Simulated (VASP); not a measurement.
Write the native input for VASP 6.6.1 that does the following.

| Quantity | Value |
| --- | --- |
| Task | single point |
| Functional | r2SCAN |
| Dispersion | D3(BJ) |
| Potentials or basis | VASP PAW PBE potentials, release 64 (W_sv, S) |
| Cutoff | 520 eV |
| k mesh | 10 × 10 × 10 |
| Occupations | tetrahedron |
| Spin | no spin polarisation |
| Dipole correction | no |
| Further INCAR settings | ALGO = Normal; EDIFF = 1e-06; NBANDS = 20 |

WS2:

```
CELL_PARAMETERS angstrom
6.40777 0.00000 0.00000
5.68887 3.03871 0.00000
5.59642 1.37071 2.73384
ATOMIC_POSITIONS crystal
W 0.00000 0.00000 0.00000
S 0.58100 0.58100 0.58100
S 0.75030 0.75030 0.75030
```

This cell differs from its parent crystal: the cell strained at random.

These files were run (other wordings do the same):

POSCAR

```
WS2
1.0
    6.4077726700      0.0000000000      0.0000000000
    5.6888673451      3.0387137271      0.0000000000
    5.5964176496      1.3707115879      2.7338440640
W S
1 2
Direct
    0.0000000000      0.0000000000      0.0000000000
    0.5810000000      0.5810000000      0.5810000000
    0.7503000000      0.7503000000      0.7503000000
```

INCAR.step1

```
SYSTEM = WS2
PREC = Accurate
ENCUT = 520
ISMEAR = -5
SIGMA = 0.05
LREAL = .FALSE.
LASPH = .TRUE.
NELM = 100
NBANDS = 20
GGA = PE
ALGO = Normal
EDIFF = 1E-4
LWAVE = .TRUE.
LCHARG = .FALSE.
```

INCAR.step2

```
SYSTEM = WS2
PREC = Accurate
ENCUT = 520
EDIFF = 1E-6
ISMEAR = -5
SIGMA = 0.05
LREAL = .FALSE.
LASPH = .TRUE.
NELM = 100
ALGO = Normal
ISIF = 2
LWAVE = .FALSE.
LCHARG = .FALSE.
METAGGA = R2SCAN
LMIXTAU = .TRUE.
IVDW = 12
VDW_S6 = 1.0
VDW_S8 = 0.78981345
VDW_A1 = 0.49484001
VDW_A2 = 5.73083694
NBANDS = 20
ISTART = 1
```

KPOINTS

```
regular mesh
0
G
  10 10 10
  0 0 0
```

Potentials or basis: VASP PAW PBE potentials, release 64 (W_sv, S).

The run is started by

```bash
$ cat potpaw_PBE.64/W_sv/POTCAR potpaw_PBE.64/S/POTCAR > POTCAR
$ cp INCAR.step1 INCAR
$ mpirun -np 1 vasp_std > vasp.out
$ cp INCAR.step2 INCAR
$ mpirun -np 1 vasp_std > vasp.out
```

It gave:

```yaml
Pressure: 1.1 GPa
Largest_force: 0.611 eV/Å
Band_gap_on_the_k_mesh: 1.17 eV (least direct gap 2.20 eV)
Dispersion_energy_per_atom: -0.203 eV
```

Caveat: the cell differs from its parent crystal (the cell strained at random); the PAW data sets were made with another functional, which shifts forces and pressure a little; spin-orbit coupling is left out, which moves the levels of the heavy elements.

It took 34 min on 1 thread of Intel(R) Xeon(R) 6975P-C (Granite Rapids), with other jobs on the host, peak memory 0.73 GiB.
